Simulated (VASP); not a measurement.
Wanted: the native input for a VASP 6.6.1 run.

```yaml
Task: single point
Functional: HSE06
Potentials_or_basis: VASP PAW PBE potentials, release 64 (Mg, O)
Cutoff: 520 eV
k_mesh: 6 × 6 × 4
Occupations: gaussian, width 0.01 eV
Spin: no spin polarisation
Dipole_correction: no
Grid_for_exact_exchange_PRECFOCK: Normal
Further_INCAR_settings: ALGO = Normal; EDIFF = 1e-06; NBANDS = 16
Share_of_exact_exchange: 0.25
Screening_parameter: 0.2079 1/Å
```

MgO:

```xyz
4
Lattice="3.2882 0.0000 0.0000 -1.6441 2.8477 0.0000 0.0000 0.0000 4.9337" Properties=species:S:1:pos:R:3 pbc="T T T"
Mg    0.0000    1.8985   -0.0652
Mg    1.6441    0.9492    2.4016
O     0.0000    1.8985    1.9154
O     1.6441    0.9492    4.3822
```

This cell differs from its parent crystal: uniaxial z strain -2.0%.

The input as run:

POSCAR

```
MgO
1.0
    3.2882172281      0.0000000000      0.0000000000
   -1.6441086140      2.8476796527      0.0000000000
    0.0000000000      0.0000000000      4.9336789493
Mg O
2 2
Direct
    0.3333333333      0.6666666667     -0.0132222107
    0.6666666667      0.3333333333      0.4867777893
    0.3333333333      0.6666666667      0.3882222107
    0.6666666667      0.3333333333      0.8882222107
```

INCAR.step1

```
PREC = Accurate ; ENCUT = 520
EDIFF = 1E-5 ; ISMEAR = 0
SIGMA = 0.01 ; LREAL = False
LASPH = True ; NELM = 60
ALGO = Normal ; ISIF = 2
LWAVE = True ; NBANDS = 16
GGA = PE
```

INCAR.step2

```
PREC = Accurate ; ENCUT = 520
EDIFF = 1E-6 ; ISMEAR = 0
SIGMA = 0.01 ; LREAL = False
LASPH = True ; NELM = 60
ALGO = Normal ; ISIF = 2
LWAVE = False ; LCHARG = True
GGA = PE ; LHFCALC = True
HFSCREEN = 0.2079 ; PRECFOCK = Normal
LELF = True ; LVHAR = True
NBANDS = 16 ; ISTART = 1
```

KPOINTS

```
regular mesh
0
Gamma
  6 6 4
```

Potentials or basis: VASP PAW PBE potentials, release 64 (Mg, O).

Run with:

```console
$ cat potpaw_PBE.64/Mg/POTCAR potpaw_PBE.64/O/POTCAR > POTCAR
$ cp INCAR.step1 INCAR
$ mpirun -np 1 vasp_std > vasp.out
$ cp INCAR.step2 INCAR
$ mpirun -np 1 vasp_std > vasp.out
```

It gave:

The pressure is 2.1 GPa, the largest force is 0.006 eV/Å and the band gap on the k mesh is 5.16 eV.

Caveat: the cell differs from its parent crystal (uniaxial z strain -2.0%); the structure was generated, so it needn't be the stable form of MgO; the PAW data sets were made with another functional, which shifts forces and pressure a little.

It took 17 min on 1 thread of Intel(R) Xeon(R) 6975P-C (Granite Rapids), on a shared host, peak memory 0.28 GiB.
